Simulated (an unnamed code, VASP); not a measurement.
VAs3 in VASP and in the unnamed code

```
V As
1.0
     5.38409    0.00000    0.00000
     0.00000    5.38409    0.00000
     0.00000    0.00000    5.38409
V As
2 6
Direct
  0.00000 0.00000 0.00000
  0.50000 0.50000 0.50000
  0.00000 0.50000 0.25000
  0.00000 0.50000 0.75000
  0.25000 0.00000 0.50000
  0.75000 0.00000 0.50000
  0.50000 0.75000 0.00000
  0.50000 0.25000 0.00000
```

Alike in both runs: task relaxation of cell and atoms; functional PBE; k mesh 4 × 4 × 4; occupations gaussian, width 0.1 eV; collinear spin.

|  | VASP | unnamed code |
| --- | --- | --- |
| version | VASP 6.6.1 | unnamed code |
| potentials or method | VASP PAW PBE potentials, release 64 (V_sv, As) | scalar-relativistic, plane waves, PAW |
| plane-wave cutoff (eV) | 500 | 420 |
| valence electrons in the cell | 56 | 116 |

```csv
,VASP,unnamed code,unnamed code less VASP
"gap on the k mesh at the Fermi level, each at its own relaxed structure (eV)",none,none,-
net moment per atom (μB),0.00,0.27,+0.272
size of the moment on the site where the two differ most (μB),0.00,1.18,+1.180
relaxed volume (Å³/atom),16.84,17.14,+0.303
relaxed length of the cell vector where the two differ most in proportion (Å),5.126,5.157,+0.0306
```

The net moments are unlike, so the other rows may belong to different states. Site moments also hang on the region over which each program counts them. A gap of «none» marks a metal or a gap that the smearing closes. VASP's potentials hold 56 valence electrons a cell and the unnamed code's 116, so a difference there can come from the potentials and not from the codes.

How long it took:

|  | VASP | unnamed code |
| --- | --- | --- |
| wall time | not given | 54 s |
| run on | 1 core | 1 thread |
| processor | AMD EPYC 7R13 | Intel Xeon 6975P-C (Granite Rapids) |
| launch command | `mpirun -np 1 vasp_std > vasp.out` | `dft run input.yaml --threads 1 --pin off --max-ram 2560MiB --backend cpu --events-out ev --progress --plain --runs-dir out` |

Each run was timed once on a host shared with other jobs, which can slow it. The unnamed code's time covers its whole relaxation, of 4 steps. The unnamed code was a development build.
